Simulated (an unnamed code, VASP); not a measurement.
## One calculation of Te2Mo, two programs

```
Te Mo
1.0
     3.50388    0.00000    0.00000
    -1.75194    3.03445    0.00000
     0.00000    0.00000   24.76772
Te Mo
4 2
Direct
  0.33333 0.66667 0.18169
  0.33333 0.66667 0.32841
  0.83333 0.66667 0.45478
  0.83333 0.66667 0.60150
  0.66667 0.33333 0.25505
  0.50000 0.00000 0.52814
```

Alike in both runs: task single point; functional PBE; dispersion D3(BJ); k mesh 9 × 9 × 1; occupations gaussian, width 0.05 eV; no spin polarisation.

|  | VASP | unnamed code |
| --- | --- | --- |
| version | VASP 6.6.1 | unnamed code |
| potentials or method | VASP PAW PBE potentials, release 64 (Te, Mo_sv) | scalar-relativistic, plane waves, PAW |
| plane-wave cutoff (eV) | 520 | 420 |
| valence electrons in the cell | 52 | 92 |

The unnamed code gave:

- gap on the k mesh at the Fermi level (eV): 0.77
- least direct gap on the mesh (eV): 1.12
- rms of the force components (eV/Å): 0.080

**Question.** What did VASP give for the same quantities?

**Answer.** gap on the k mesh at the Fermi level (eV): 0.76; least direct gap on the mesh (eV): 1.12; rms of the force components (eV/Å): 0.075.

VASP's potentials hold 52 valence electrons a cell and the unnamed code's 92, so a difference there can come from the potentials and not from the codes.

Spin-orbit coupling is off throughout.

Cost of the runs:

|  | VASP | unnamed code |
| --- | --- | --- |
| wall time | not given | 48 s |
| run on | 1 core | 2 threads |
| processor | Intel Xeon Platinum 8259CL (Skylake/Cascade Lake) | Arm Neoverse N1 |
| launch command | `mpirun -np 1 vasp_std > vasp.out` | `dft run input.yaml --threads 2 --pin off --max-ram 6144MiB --backend cpu --events-out ev --progress --plain --runs-dir out` |

Each time is that of a single run on a host shared with other jobs, which can slow it. A time includes anything else that the run computed. The unnamed code was a development build. These times show the scale of the cost.
